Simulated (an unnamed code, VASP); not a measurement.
# One calculation of Mn2Sb2O3, two programs

File POSCAR:

```
Mn2Sb2O3
1.0
    2.6921475000      1.5543127300      4.2848880900
   -2.6921475000      1.5543127300      4.2848880900
    0.0000000000     -3.1086244500      4.2848880900
O Mn Sb
3 2 2
Direct
    0.0000000000      0.0000000000      0.5000000000
    0.5000000000      0.0000000000      0.0000000000
    0.0000000000      0.5000000000      0.0000000000
    0.2401300000      0.2401300000      0.2401300000
    0.7598700000      0.7598700000      0.7598700000
    0.0000000000      0.0000000000      0.0000000000
    0.5000000000      0.5000000000      0.5000000000
```

Contents of INCAR.step1:

```
  ALGO = Normal
  EDIFF = 1E-4
  ENCUT = 520
  GGA = PE
  ISMEAR = -1
  ISPIN = 2
  LASPH = T
  LCHARG = F
  LMAXMIX = 4
  LREAL = F
  LWAVE = T
  MAGMOM = 0.12 0.12 0.12 3.66 3.66 -0.08 -0.1
  NBANDS = 40
  NELM = 150
  PREC = Accurate
  SIGMA = 0.1
```

File INCAR.step2:

```
  ALGO = Normal
  EDIFF = 1E-7
  ENCUT = 520
  ISIF = 2
  ISMEAR = -1
  ISPIN = 2
  ISTART = 1
  LASPH = T
  LCHARG = T
  LELF = T
  LMAXMIX = 4
  LMIXTAU = T
  LORBIT = 11
  LREAL = F
  LVHAR = T
  LWAVE = F
  MAGMOM = 0.12 0.12 0.12 3.66 3.66 -0.08 -0.1
  METAGGA = R2SCAN
  NBANDS = 40
  NELM = 150
  PREC = Accurate
  SIGMA = 0.1
```

Contents of KPOINTS:

```
k-points
0
Gamma
  5 5 5
```

Input for the unnamed code:

```yaml
crystal:
  lattice:
    - [2.6921475, 1.55431273, 4.28488809]
    - [-2.6921475, 1.55431273, 4.28488809]
    - [0.0, -3.10862445, 4.28488809]
  atoms:
    - { symbol: O, position: [0.0, 0.0, 0.5] }
    - { symbol: O, position: [0.5, 0.0, 0.0] }
    - { symbol: O, position: [0.0, 0.5, 0.0] }
    - { symbol: Mn, position: [0.24013, 0.24013, 0.24013] }
    - { symbol: Mn, position: [0.75987, 0.75987, 0.75987] }
    - { symbol: Sb, position: [0.0, 0.0, 0.0] }
    - { symbol: Sb, position: [0.5, 0.5, 0.5] }
kpoints:
  mp_grid: { grid: [5, 5, 5], shift: [0, 0, 0] }
magnetization:
  spin_polarized: true
scf:
  occupations: { method: fermi_dirac }
  lower_state_search: "off"
  max_iter: 200
hamiltonian:
  pseudopotentials: { kind: paw }
  xc: r2scan
basis:
  ecutwfc: 500
  fft_grid_basis: typed
output:
  forces: true
  stress: true
  eigenvalues: true
  bader: true
  populations: true
  elf: true
  write_potential: true
  volumetric_format: npy
  dos:
    e_range: [-12, 8]
    de: 0.05
    projected: { site_lists: { Mn: [Mn], O: [O], Sb: [Sb] } }
checkpoint:
  read: saved_state
```

Alike in both runs: task single point; functional r2SCAN; k mesh 5 × 5 × 5; collinear spin.

|  | VASP | unnamed code |
| --- | --- | --- |
| version | VASP 6.6.1 | unnamed code |
| potentials or method | VASP PAW PBE potentials, release 64 (O, Mn_pv, Sb) | PAW plane waves |
| plane-wave cutoff (eV) | 520 | 500 |
| occupations | fermi-dirac, width 0.1 eV | fermi-dirac |
| valence electrons in the cell | 54 | 78 |

VASP gave:

| Property | Result |
| --- | --- |
| pressure (GPa) | 12.7 |
| traceless stress, the component that is largest in VASP (GPa) | 0.55 |
| rms of the force components (eV/Å) | 1.411 |
| net moment per atom (μB) | 1.19 |
| size of the moment on the site where the two differ most (μB) | 3.94 |

**Question.** Which values does the unnamed code return?

**Answer.** Pressure (GPa): 12.6; traceless stress, the component that is largest in VASP (GPa): 0.76; rms of the force components (eV/Å): 1.370; net moment per atom (μB): 1.19; size of the moment on the site where the two differ most (μB): 3.33.

VASP's potentials were made for PBE, not for r2SCAN. Site moments also hang on the region over which each program counts them. Atom by atom the forces differ by 0.041 eV/Å (rms over components). VASP's potentials hold 54 valence electrons a cell and the unnamed code's 78, so a difference there can come from the potentials and not from the codes. The unnamed code's warnings: structure snapped to symmetry.

Neither program's run includes spin-orbit coupling.

Cost of the runs:

|  | unnamed code | VASP |
| --- | --- | --- |
| wall time | 94 s | not given |
| run on | 1 thread | 1 core |
| processor | Arm Neoverse V2 | Intel Xeon Platinum 8124M (Skylake/Cascade Lake) |
| launch command | `dft run input.yaml --threads 1 --pin off --max-ram 2560MiB --backend cpu --events-out ev --progress --plain --runs-dir out` | `mpirun -np 1 vasp_std > vasp.out` |

Each run was timed once on a shared host, so it is rough. A time includes anything else that the run computed. The unnamed code was a development build.
